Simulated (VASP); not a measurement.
# ErBRh (P4/mmm) in VASP: single point with PBE

Aim: the single point of ErBRh with PBE.

All numbers are computed with VASP 6.6.1; they aren't measurements. Logs are shortened: lines on timing, memory, paths and dates and some standing lists are left out, and cuts for length are marked.

### 1 The cell of the first run

The structure is tetragonal, space group P4/mmm (No. 123). The conventional cell has a = 3.040 Å, b = 3.040 Å, c = 5.117 Å, α = 90.00°, β = 90.00°, γ = 90.00°. Within 3.4 Å of Er (site symmetry 4/mmm) lie 2 B at 2.56 Å and 4 Er at 3.04 Å and 8 Rh at 3.34 Å. Within 2.8 Å of B (site symmetry 4/mmm) lie 4 Rh at 2.15 Å and 2 Er at 2.56 Å. Rh (site symmetry 4/mmm) has 4 B at 2.15 Å within 2.8 Å.

The cell was generated, and may not be a known phase.

### 2 Single point, PBE

The input, INCAR:

```
ALGO = All
EDIFF = 1E-6
ENCUT = 690
GGA = PE
GGA_COMPAT = False
ISEARCH = 1
ISIF = 2
ISMEAR = 0
KPAR = 4
LASPH = True
LCHARG = False
LMAXMIX = 6
LREAL = False
LWAVE = False
NBANDS = 27
NELM = 300
PREC = Accurate
SIGMA = 0.1
```

The input, KPOINTS:

```
k-points
0
Gamma
  6 6 4
```

The input, POSCAR:

```
ErBRh
1.0
    3.0401372419      0.0000000000      0.0000000000
    0.0000000000      3.0401372419      0.0000000000
    0.0000000000      0.0000000000      5.1168284122
Er B Rh
1 1 1
Direct
    0.5000000000      0.5000000000      0.5000000000
    0.5000000000      0.5000000000      0.0000000000
    0.0000000000      0.0000000000      0.0000000000
```

Potentials or basis: VASP PAW PBE potentials, release 64 (Er, B, Rh_pv).

The run is started by

```bash
$ cat potpaw_PBE.64/Er/POTCAR potpaw_PBE.64/B/POTCAR potpaw_PBE.64/Rh_pv/POTCAR > POTCAR
$ mpirun -np 4 vasp_std > vasp.out
```

OUTCAR:

```text
EDIFF = 1E-6
   ENCUT = 690
   GGA = PE
   ISIF = 2
   ISMEAR = 0
   LASPH = True
   LREAL = False
   NELM = 300
   PREC = Accurate

 ion  position               nearest neighbor table
   1  0.500  0.500  0.500-   2 2.56   2 2.56   3 3.34   3 3.34   3 3.34   3 3.34   3 3.34   3 3.34
                             3 3.34   3 3.34
   2  0.500  0.500  0.000-   3 2.15   3 2.15   3 2.15   3 2.15   1 2.56   1 2.56
   3  0.000  0.000  0.000-   2 2.15   2 2.15   2 2.15   2 2.15   1 3.34   1 3.34   1 3.34   1 3.34
                             1 3.34   1 3.34   1 3.34   1 3.34

  LATTYP: Found a simple tetragonal cell.
 ALAT       =     3.0401372419
 C/A-ratio  =     1.6830912571

  Lattice vectors:

 A1 = (   3.0401372419,   0.0000000000,   0.0000000000)
 A2 = (   0.0000000000,   3.0401372419,   0.0000000000)
 A3 = (   0.0000000000,   0.0000000000,   5.1168284122)

Analysis of symmetry for initial positions (statically):
=====================================================================
 Subroutine PRICEL returns:
 Original cell was already a primitive cell.

 Routine SETGRP: Setting up the symmetry group for a
 simple tetragonal supercell.

 Subroutine GETGRP returns: Found 16 space group operations
 (whereof 16 operations were pure point group operations)
 out of a pool of 16 trial point group operations.

The static configuration has the point symmetry D_4h.

Analysis of symmetry for dynamics (positions and initial velocities):
=====================================================================
 Subroutine PRICEL returns:
 Original cell was already a primitive cell.

 Routine SETGRP: Setting up the symmetry group for a
 simple tetragonal supercell.

 Subroutine GETGRP returns: Found 16 space group operations
 (whereof 16 operations were pure point group operations)
 out of a pool of 16 trial point group operations.

The dynamic configuration has the point symmetry D_4h.

 Subroutine INISYM returns: Found 16 space group operations
 (whereof 16 operations are pure point group operations),
 and found     1 'primitive' translations

----------------------------------------------------------------------------------------

                                     Primitive cell

  volume of cell :      47.2920

  direct lattice vectors                    reciprocal lattice vectors
     3.040137242  0.000000000  0.000000000     0.328932519  0.000000000  0.000000000
     0.000000000  3.040137242  0.000000000     0.000000000  0.328932519  0.000000000
     0.000000000  0.000000000  5.116828412     0.000000000  0.000000000  0.195433561

  length of vectors
     3.040137242  3.040137242  5.116828412     0.328932519  0.328932519  0.195433561

  position of ions in fractional coordinates (direct lattice)
     0.500000000  0.500000000  0.500000000
     0.500000000  0.500000000  0.000000000
     0.000000000  0.000000000  0.000000000

  ion indices of the primitive-cell ions
   primitive index   ion index
                 1           1
                 2           2
                 3           3

----------------------------------------------------------------------------------------

 KPOINTS: k-points

Automatic generation of k-mesh.
 Grid dimensions read from file:
 generate k-points for:    6    6    4

 Generating k-lattice:

  Cartesian coordinates                     Fractional coordinates (reciprocal lattice)
     0.054822086  0.000000000  0.000000000     0.166666667  0.000000000  0.000000000
     0.000000000  0.054822086  0.000000000     0.000000000  0.166666667  0.000000000
     0.000000000  0.000000000  0.048858390     0.000000000  0.000000000  0.250000000

  Length of vectors
     0.054822086  0.054822086  0.048858390

  Shift w.r.t. Gamma in fractional coordinates (k-lattice)
     0.000000000  0.000000000  0.000000000

 Subroutine IBZKPT returns following result:
 ===========================================

 Found     30 irreducible k-points:

 Following reciprocal coordinates:
            Coordinates               Weight
  0.000000  0.000000  0.000000      1.000000
  0.166667  0.000000  0.000000      4.000000
  0.333333  0.000000  0.000000      4.000000
  0.500000  0.000000  0.000000      2.000000
  0.166667  0.166667  0.000000      4.000000
  0.333333  0.166667  0.000000      8.000000
[... 16 lines left out ...]
  0.333333  0.000000  0.500000      4.000000
  0.500000  0.000000  0.500000      2.000000
 [... further k-points ...]
   k-points           NKPTS =     30   k-points in BZ     NKDIM =     30   number of bands    NBANDS=     27
   number of dos      NEDOS =    301   number of ions     NIONS =      3
   total plane-waves  NPLWV =  37632
   dimension x,y,z NGX =    28 NGY =   28 NGZ =   48
   dimension x,y,z NGXF=    56 NGYF=   56 NGZF=   96
   ions per type =               1   1   1
   NGX,Y,Z   is equivalent  to a cutoff of  15.31, 15.31, 15.60 a.u.
   NGXF,Y,Z  is equivalent  to a cutoff of  30.62, 30.62, 31.19 a.u.
 SYSTEM =  unknown system
   PREC   = accura    normal or accurate (medium, high low for compatibility)
   ISTART =      0    job   : 0-new  1-cont  2-samecut
   ICHARG =      2    charge: 1-file 2-atom 10-const
   ISPIN  =      1    spin polarized calculation?
   LNONCOLLINEAR =      F non collinear calculations
   LSORBIT =      F    spin-orbit coupling
   LASPH  =      T    aspherical Exc in radial PAW
   ENCUT  =  690.0 eV  50.71 Ry    7.12 a.u.   6.51  6.51 10.96*2*pi/ulx,y,z
   NELM   =    300;   NELMIN=  2; NELMDL= -5     # of ELM steps
   EDIFF  = 0.1E-05   stopping-criterion for ELM
   LREAL  =      F    real-space projection
   EDIFFG = 0.1E-04   stopping-criterion for IOM
   NSW    =      0    number of steps for IOM
   IBRION =     -1    ionic relax: 0-MD 1-quasi-New 2-CG
   NFREE  =      0    steps in history (QN), initial steepest desc. (CG)
   ISIF   =      2    stress and relaxation
   ISYM   =      2    0-nonsym 1-usesym 2-fastsym
   POTIM  = 0.5000    time-step for ionic-motion
   TEBEG  =    0.0;   TEEND  =   0.0 temperature during run
   PSTRESS=    0.0 pullay stress
   NELECT =      40.0000    total number of electrons
   NUPDOWN=      -1.0000    fix difference up-down
   EMIN   =  10.00;   EMAX   =-10.00  energy-range for DOS
   EFERMI =   0.00;   METHOD = LEGACY
   ISMEAR =     0;   SIGMA  =   0.10  broadening in eV -4-tet -1-fermi 0-gaus
   EFERMI_NEDOS =   21; number of points for ismear=-14 and -15
   IALGO  =     58    algorithm
   IMIX   =      4    mixing-type and parameters
     AMIX     =   0.40;   BMIX     =  1.00
     AMIX_MAG =   1.60;   BMIX_MAG =  1.00
  volume/ion in A,a.u.               =      15.76       106.38
  Fermi-wavevector in a.u.,A,eV,Ry     =   1.548219  2.925710 32.612925  2.396982
  Thomas-Fermi vector in A             =   2.653201
   LORBIT       =      0    0 simple, 1 ext, 2 COOP (PROOUT), +10 PAW based schemes
   GGA     = PE    functional components
   LHFCALC =     F    Hartree Fock is set to
   AEXX    =    0.0000 exact exchange contribution
   IVDW    =     0    specifies the selected vdW correction
   LEPSILON=     F    determine dielectric tensor
   LRPA    =     F    only Hartree local field effects (RPA)
 non-spin polarized calculation
 Gauss-broadening in eV      SIGMA  =   0.10
  energy-cutoff  :      690.00
  volume of cell :       47.29
 maximum number of plane-waves:      1970
 NGX is ok and might be reduce to    28

 number of electron      39.9999998 magnetization

 Free energy of the ion-electron system (eV)
  ---------------------------------------------------
  ext. energy  EPLUGINS =         0.00000000
  ---------------------------------------------------
  free energy    TOTEN  =       -18.32047621 eV

  energy without entropy =      -18.18751132  energy(sigma->0) =      -18.25399377

 E-fermi :   6.0425     XC(G=0): -11.9723

 val. band max:        6.0441657363   @ k =   0.5000   0.1667   0.2500
 cond. band min:       6.0470307033   @ k =   0.5000   0.5000   0.2500
 fundamental gap:      0.0028649670
 Fermi energy:         6.0425016184

 k-point     1 :       0.0000    0.0000    0.0000
  band No.  band energies     occupation
      1     -42.0230      2.00000
      2     -40.7766      2.00000
      3     -40.7766      2.00000
      4     -40.3902      2.00000
      5     -16.4351      2.00000
      6     -15.8485      2.00000
[... 19 lines left out ...]
     26      12.7801      0.00000
     27      13.4461      0.00000

 k-point     2 :       0.1667    0.0000    0.0000
  band No.  band energies     occupation
      1     -41.9988      2.00000
      2     -40.8062      2.00000
      3     -40.7731      2.00000
      4     -40.3875      2.00000
      5     -16.3941      2.00000
      6     -16.1961      2.00000
[... 19 lines left out ...]
     26      10.7895      0.00000
     27      12.9696      0.00000

 k-point     3 :       0.3333    0.0000    0.0000
  band No.  band energies     occupation
      1     -41.9500      2.00000
      2     -40.8650      2.00000
      3     -40.7662      2.00000
      4     -40.3820      2.00000
      5     -16.8356      2.00000
      6     -16.3106      2.00000
[... 19 lines left out ...]
     26      11.5129      0.00000
     27      12.9589      0.00000

 k-point     4 :       0.5000    0.0000    0.0000
  band No.  band energies     occupation
      1     -41.9255      2.00000
      2     -40.8942      2.00000
      3     -40.7627      2.00000
      4     -40.3792      2.00000
      5     -17.1323      2.00000
      6     -16.2682      2.00000
[... 19 lines left out ...]
     26      12.1213      0.00000
     27      12.9604      0.00000
[... 516 lines left out ...]
      4     -40.3860      2.00000
      5     -16.4173      2.00000
      6     -16.1942      2.00000
[... 19 lines left out ...]
     26      12.5985      0.00000
     27      14.2023      0.00000

 k-point    23 :       0.3333    0.0000    0.5000
  band No.  band energies     occupation
      1     -41.9498      2.00000
      2     -40.8658      2.00000
      3     -40.7662      2.00000
      4     -40.3815      2.00000
      5     -16.8303      2.00000
      6     -16.3197      2.00000
[... 19 lines left out ...]
     26      11.7486      0.00000
     27      14.2705      0.00000

 k-point    24 :       0.5000    0.0000    0.5000
  band No.  band energies     occupation
      1     -41.9245      2.00000
      2     -40.8953      2.00000
      3     -40.7627      2.00000
      4     -40.3793      2.00000
      5     -17.1258      2.00000
      6     -16.2701      2.00000
[... 19 lines left out ...]
     26      11.3836      0.00000
     27      12.8520      0.00000

 [... further k-points ...]

------------------------ aborting loop because EDIFF is reached ----------------------------------------

  FORCE on cell =-STRESS in cart. coord.  units (eV):
  Direction    XX          YY          ZZ          XY          YZ          ZX
  --------------------------------------------------------------------------------------
  -------------------------------------------------------------------------------------
  Total       -0.4741528     -0.4741528      0.4007091      0.0000000      0.0000000      0.0000000
  in kB      -16.0635535    -16.0635535     13.5753971      0.0000000      0.0000000      0.0000000
  external PRESSURE =      -6.1839033 kB  Pullay stress =       0.0000000 kB

 VOLUME and BASIS-vectors are now :
 -----------------------------------------------------------------------------
  energy-cutoff  :      690.00
  volume of cell :       47.29
      direct lattice vectors                 reciprocal lattice vectors
     3.040137242  0.000000000  0.000000000     0.328932519  0.000000000  0.000000000
     0.000000000  3.040137242  0.000000000     0.000000000  0.328932519  0.000000000
     0.000000000  0.000000000  5.116828412     0.000000000  0.000000000  0.195433561

 POSITION                                       TOTAL-FORCE (eV/Angst)
 -----------------------------------------------------------------------------------
      1.52007      1.52007      2.55841         0.000000      0.000000      0.000000
      1.52007      1.52007      0.00000         0.000000      0.000000      0.000000
      0.00000      0.00000      0.00000         0.000000      0.000000      0.000000
 -----------------------------------------------------------------------------------
    total drift:                                0.000000      0.000000      0.000000

  FREE ENERGIE OF THE ION-ELECTRON SYSTEM (eV)
  ---------------------------------------------------
  free  energy   TOTEN  =       -18.3204762130 eV

  energy  without entropy=      -18.1875155159  energy(sigma->0) =      -18.25399586
```

Run time: 3.5 min. Hardware: 4 MPI ranks of Intel Xeon Platinum 8259CL at 2.50GHz (Skylake/Cascade Lake), shared host; peak memory 0.28 GiB.

Results:

- Free energy: -18.3205 eV
- Pressure: -0.6 GPa
- Band gap on the k mesh: zero (bands 20 and 21 overlap by 0.10 eV)

Levels at points of the mesh, in eV from the Fermi level:
```tsv
k point	band 16	band 17	band 18	band 19	band 20	band 21	band 22	band 23	band 24	band 25
(0.00, 0.00, 0.00)	-0.25	-0.16	-0.16	-0.09	-0.09	-0.04	0.17	0.93	2.08	2.08
(0.50, 0.00, 0.00)	-0.25	-0.24	-0.05	-0.02	-0.02	0.05	0.14	0.59	3.70	4.90
(0.50, 0.50, 0.00)	-0.26	-0.17	-0.17	0.01	0.05	0.05	0.28	1.74	2.67	3.59
(0.00, 0.00, 0.50)	-0.22	-0.17	-0.15	-0.15	-0.04	0.03	0.03	0.75	1.54	1.54
(0.50, 0.00, 0.50)	-0.22	-0.22	-0.11	-0.03	0.02	0.05	0.90	1.63	1.87	5.25
(0.50, 0.50, 0.50)	-0.66	-0.18	-0.18	-0.12	-0.04	-0.03	-0.03	0.01	4.12	4.12
```

Caveat: spin-orbit coupling is left out, which moves the levels of the heavy elements; semilocal functionals describe open f shells poorly, which spoils levels, moments and volumes. Spin polarisation is off, so any magnetic state and its effect on volume and gap are missing.
